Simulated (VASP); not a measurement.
# LiH (Pm-3m) in VASP: notebook

Runs on LiH. Level: PBE. Tasks: single point, relaxation of cell and atoms.

Everything below comes from runs of VASP 6.6.1. Logs are shortened: lines on timing, memory, paths and dates and some standing lists are left out, and cuts for length are marked.

### 1 The cell of the first run

The structure is cubic, space group Pm-3m (No. 221). Conventional cell: a = 2.507 Å, b = 2.507 Å, c = 2.507 Å, α = 90.00°, β = 90.00°, γ = 90.00°. Li (site symmetry m-3m) has 8 H at 2.17 Å and 6 Li at 2.51 Å within 2.9 Å. H (site symmetry m-3m) has 8 Li at 2.17 Å and 6 H at 2.51 Å within 2.9 Å.

### 2 Single point, PBE

Input file INCAR:

```
PREC     = Accurate       # precision mode
ENCUT    = 750            # plane-wave cutoff, eV
EDIFF    = 1E-6           # SCF threshold, eV
ISMEAR   = 0              # smearing method
SIGMA    = 0.02           # smearing width, eV
LREAL    = F              # projectors in reciprocal space
LASPH    = T              # aspherical terms in the spheres
NELM     = 120            # most SCF steps
ALGO     = Normal         # electronic algorithm
ISIF     = 2              # what is computed and relaxed
LWAVE    = F              # write WAVECAR
LCHARG   = F              # write CHGCAR
GGA      = PE             # functional
NBANDS   = 15             # bands
GGA_COMPAT= F
```

Input file KPOINTS:

```
regular mesh
0
Gamma
  6 6 6
```

Input file POSCAR:

```
LiH
1.0
    0.0000000000     -2.5073220994      2.5073220994
   -2.5073220994      2.5073220994      0.0000000000
   -2.5073220994     -2.5073220994     -2.5073220994
Li H
3 3
Direct
    0.6666666667      0.3333333333      0.6666666667
    0.3333333333      0.6666666667      0.3333333333
    1.0000000000      1.0000000000      1.0000000000
    0.6666666667      0.3333333333      0.1666666667
    0.3333333333      0.6666666667      0.8333333333
    0.0000000000      0.0000000000      0.5000000000
```

Potentials or basis: VASP PAW PBE potentials, release 64 (Li_sv, H).

Started as:

```
$ cat potpaw_PBE.64/Li_sv/POTCAR potpaw_PBE.64/H/POTCAR > POTCAR
$ mpirun -np 1 vasp_std > vasp.out
```

OUTCAR:

```text
PREC = Accurate
   ENCUT = 750
   EDIFF = 1E-6
   ISMEAR = 0
   LREAL = F
   LASPH = T
   NELM = 120
   ISIF = 2
   GGA = PE

 ion  position               nearest neighbor table
   1  0.667  0.333  0.667-   3 2.51   3 2.51   2 2.51   2 2.51   3 2.51   2 2.51
   2  0.333  0.667  0.333-   3 2.51   1 2.51   3 2.51   3 2.51   1 2.51   1 2.51
   3  0.000  0.000  0.000-   1 2.51   2 2.51   1 2.51   2 2.51   1 2.51   2 2.51
   4  0.667  0.333  0.167-
   5  0.333  0.667  0.833-
   6  0.000  0.000  0.500-

  LATTYP: Found a hexagonal cell.
 ALAT       =     3.5458889182
 C/A-ratio  =     1.2247448714

  Lattice vectors:

 A1 = (   0.0000000000,  -2.5073220994,   2.5073220994)
 A2 = (  -2.5073220994,   2.5073220994,   0.0000000000)
 A3 = (  -2.5073220994,  -2.5073220994,  -2.5073220994)

Analysis of symmetry for initial positions (statically):
=====================================================================
 Subroutine PRICEL returns following result:

  LATTYP: Found a simple cubic cell.
 ALAT       =     2.5073220991

  Lattice vectors:

 A1 = (   0.0000000000,  -2.5073220991,   0.0000000000)
 A2 = (  -2.5073220994,   0.0000000003,   0.0000000000)
 A3 = (   0.0000000000,  -0.0000000005,  -2.5073220994)

   3 primitive cells build up your supercell.

 Routine SETGRP: Setting up the symmetry group for a
 hexagonal supercell.

 Subroutine GETGRP returns: Found 12 space group operations
 (whereof 12 operations were pure point group operations)
 out of a pool of 24 trial point group operations.

The static configuration has the point symmetry D_3d.

Analysis of symmetry for dynamics (positions and initial velocities):
=====================================================================
 Subroutine PRICEL returns following result:

  LATTYP: Found a simple cubic cell.
 ALAT       =     2.5073220991

  Lattice vectors:

 A1 = (   0.0000000000,  -2.5073220991,   0.0000000000)
 A2 = (  -2.5073220994,   0.0000000003,   0.0000000000)
 A3 = (   0.0000000000,  -0.0000000005,  -2.5073220994)

   3 primitive cells build up your supercell.

 Routine SETGRP: Setting up the symmetry group for a
 hexagonal supercell.

 Subroutine GETGRP returns: Found 12 space group operations
 (whereof 12 operations were pure point group operations)
 out of a pool of 24 trial point group operations.
[... 106 lines left out ...]
   NFREE  =      0    steps in history (QN), initial steepest desc. (CG)
   ISIF   =      2    stress and relaxation
   ISYM   =      2    0-nonsym 1-usesym 2-fastsym
   POTIM  = 0.5000    time-step for ionic-motion
   TEBEG  =    0.0;   TEEND  =   0.0 temperature during run
   PSTRESS=    0.0 pullay stress
   NELECT =      12.0000    total number of electrons
   NUPDOWN=      -1.0000    fix difference up-down
   EMIN   =  10.00;   EMAX   =-10.00  energy-range for DOS
   EFERMI =   0.00;   METHOD = LEGACY
   ISMEAR =     0;   SIGMA  =   0.02  broadening in eV -4-tet -1-fermi 0-gaus
   EFERMI_NEDOS =   21; number of points for ismear=-14 and -15
   IALGO  =     38    algorithm
   IMIX   =      4    mixing-type and parameters
     AMIX     =   0.40;   BMIX     =  1.00
     AMIX_MAG =   1.60;   BMIX_MAG =  1.00
  volume/ion in A,a.u.               =       7.88        53.19
  Fermi-wavevector in a.u.,A,eV,Ry     =   1.036457  1.958620 14.615970  1.074243
  Thomas-Fermi vector in A             =   2.170849
   LORBIT       =      0    0 simple, 1 ext, 2 COOP (PROOUT), +10 PAW based schemes
   GGA     = PE    functional components
   LHFCALC =     F    Hartree Fock is set to
   AEXX    =    0.0000 exact exchange contribution
   IVDW    =     0    specifies the selected vdW correction
   LEPSILON=     F    determine dielectric tensor
   LRPA    =     F    only Hartree local field effects (RPA)
 non-spin polarized calculation
 Gauss-broadening in eV      SIGMA  =   0.02
  energy-cutoff  :      750.00
  volume of cell :       47.29
 maximum number of plane-waves:      2244
   NGX = 15   NGY = 15   NGZ = 19

 number of electron      11.9999998 magnetization

 Free energy of the ion-electron system (eV)
  ---------------------------------------------------
  ext. energy  EPLUGINS =         0.00000000
  ---------------------------------------------------
  free energy    TOTEN  =       -16.97635016 eV

  energy without entropy =      -16.97635016  energy(sigma->0) =      -16.97635016

 E-fermi :   3.7681     XC(G=0):  -8.6384

 val. band max:        3.4964249172   @ k =   0.0000   0.0000   0.5000
 cond. band min:       4.2135855039   @ k =   0.5000   0.0000   0.5000
 fundamental gap:      0.7171605866
 Fermi energy:         3.7680598794

 k-point     1 :       0.0000    0.0000    0.0000
  band No.  band energies     occupation
      1     -44.6007      2.00000
      2     -44.4917      2.00000
      3     -44.4917      2.00000
      4      -5.3017      2.00000
      5       0.0867      2.00000
      6       0.0867      2.00000
      7       8.4538      0.00000
      8       8.4538      0.00000
      9       8.9074      0.00000
     10       8.9074      0.00000
     11       8.9074      0.00000
     12       8.9074      0.00000
     13      15.4270      0.00000
     14      15.4271      0.00000
[... 401 lines left out ...]
      2     -44.5336      2.00000
      3     -44.4830      2.00000
      4      -3.9440      2.00000
      5      -2.4148      2.00000
      6       1.1610      2.00000
      7       5.5063      0.00000
      8       6.7738      0.00000
      9       7.5185      0.00000
     10       7.7993      0.00000
     11      10.6105      0.00000
     12      11.0979      0.00000
     13      13.2953      0.00000
     14      14.9636      0.00000
     15      15.2318      0.00000

 [... further k-points ...]
[... 5 lines left out ...]
  --------------------------------------------------------------------------------------
  -------------------------------------------------------------------------------------
  Total       -0.0517943     -0.0517943     -0.0517943      0.0016481      0.0016481      0.0016481
  in kB       -1.7548531     -1.7548531     -1.7548531      0.0558398      0.0558398      0.0558398
  external PRESSURE =      -1.7548531 kB  Pullay stress =       0.0000000 kB

 VOLUME and BASIS-vectors are now :
 -----------------------------------------------------------------------------
  energy-cutoff  :      750.00
  volume of cell :       47.29
      direct lattice vectors                 reciprocal lattice vectors
     0.000000000 -2.507322099  2.507322099    -0.132943962 -0.132943962  0.265887924
    -2.507322099  2.507322099  0.000000000    -0.265887924  0.132943962  0.132943962
    -2.507322099 -2.507322099 -2.507322099    -0.132943962 -0.132943962 -0.132943962

 POSITION                                       TOTAL-FORCE (eV/Angst)
 -----------------------------------------------------------------------------------
     -2.50732     -2.50732      0.00000         0.000000      0.000000      0.000000
     -2.50732      0.00000      0.00000        -0.000000     -0.000000      0.000000
      0.00000      0.00000      0.00000        -0.000000     -0.000000      0.000000
     -1.25366     -1.25366      1.25366        -0.000000      0.000000     -0.000000
     -3.76098     -1.25366     -1.25366        -0.000000     -0.000000      0.000000
     -1.25366     -1.25366     -1.25366        -0.000000      0.000000      0.000000
 -----------------------------------------------------------------------------------
    total drift:                               -0.000000      0.000000      0.000000

  FREE ENERGIE OF THE ION-ELECTRON SYSTEM (eV)
  ---------------------------------------------------
  free  energy   TOTEN  =       -16.9763501550 eV

  energy  without entropy=      -16.9763501550  energy(sigma->0) =      -16.97635016
```

Wall time 42 s (1 thread of Intel Xeon 8259CL, shared host); peak memory 0.19 GiB.

Results:

```yaml
Free_energy: -16.9764 eV
Pressure: -0.2 GPa
Band_gap_on_the_k_mesh: 0.72 eV
```

### 3 Relaxation of cell and atoms, PBE

Input file INCAR:

```
PREC = Accurate ; ENCUT = 750
EDIFF = 1E-7 ; ISMEAR = 0
SIGMA = 0.02 ; LREAL = False
LASPH = True ; NELM = 120
ALGO = Normal ; ISIF = 3
LWAVE = False ; LCHARG = False
GGA = PE ; IBRION = 2
NSW = 80 ; EDIFFG = -0.015
GGA_COMPAT = False ; NELMIN = 4
```

Input file KPOINTS:

```
Automatic mesh
0
Gamma
  6 6 6
```

POSCAR is that of step 2.

Potentials or basis: VASP PAW PBE potentials, release 64 (Li_sv, H).

Started as:

```
$ cat potpaw_PBE.64/Li_sv/POTCAR potpaw_PBE.64/H/POTCAR > POTCAR
$ mpirun -np 1 vasp_std > vasp.out
```

Wall time 36 s (1 thread of Intel Xeon 8259CL, shared host); peak memory 0.18 GiB.

The run converged. Its results:

| Quantity | Value |
| --- | --- |
| Free energy | -16.9764 eV |
| Pressure after relaxing | -0.2 GPa |
| Band gap on the k mesh | 0.72 eV |

Final structure:
```yaml
crystal:
  lattice:
    - [0.00000, -2.50732, 2.50732]
    - [-2.50732, 2.50732, 0.00000]
    - [-2.50732, -2.50732, -2.50732]
  atoms:
    - { symbol: Li, position: [0.66667, 0.33333, 0.66667] }
    - { symbol: Li, position: [0.33333, 0.66667, 0.33333] }
    - { symbol: Li, position: [0.00000, 0.00000, 0.00000] }
    - { symbol: H, position: [0.66667, 0.33333, 0.16667] }
    - { symbol: H, position: [0.33333, 0.66667, 0.83333] }
    - { symbol: H, position: [0.00000, 0.00000, 0.50000] }
```

Levels at points of the mesh, in eV from the valence-band top:
```tsv
k point	band 4	band 5	band 6	band 7	band 8	band 9
(0.00, 0.00, 0.00)	-8.80	-3.41	-3.41	4.96	4.96	5.41
(0.50, 0.00, 0.00)	-6.28	-6.28	-2.66	1.55	1.55	3.17
(0.00, 0.00, 0.50)	-7.49	-7.49	0.00	6.41	6.41	6.41
(0.50, 0.00, 0.50)	-6.55	-4.87	-4.87	0.72	3.51	3.51
```

Caveat: the relaxation stopped at its first step, so nothing moved. A k mesh can miss the band edges.
